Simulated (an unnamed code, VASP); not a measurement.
**One calculation of Cr, two programs**

```
Cr
1.0
     2.61278    0.00000    0.00000
    -1.30639    2.26273    0.00000
     0.00000    0.00000    8.22073
Cr
4
Direct
  0.33333 0.66667 0.37736
  0.66667 0.33333 0.87736
  0.66667 0.33333 0.62264
  0.33333 0.66667 0.12264
```

Alike in both runs: functional PBE; k mesh 9 × 9 × 2; occupations gaussian, width 0.1 eV; no spin polarisation.

The unnamed code relaxed the structure, and its values are those at the end. VASP's run is a single point on that final structure, the one shown.

|  | VASP | unnamed code |
| --- | --- | --- |
| version | VASP 6.6.1 | unnamed code |
| potentials or method | VASP PAW PBE potentials, release 64 (Cr_sv) | scalar-relativistic, plane waves, PAW |
| plane-wave cutoff (eV) | 700 | 420 |
| valence electrons in the cell | 56 | 56 |

|  | VASP | unnamed code | unnamed code less VASP |
| --- | --- | --- | --- |
| gap on the k mesh at the Fermi level (eV) | none | none | - |
| pressure (GPa) | -0.8 | 0.0 | +0.78 |
| rms of the force components (eV/Å) | 0.015 | 0.012 | -0.0030 |

A gap of «none» marks a metal or a gap that the smearing closes.

The k mesh is coarse, so the values compare programs but aren't converged.
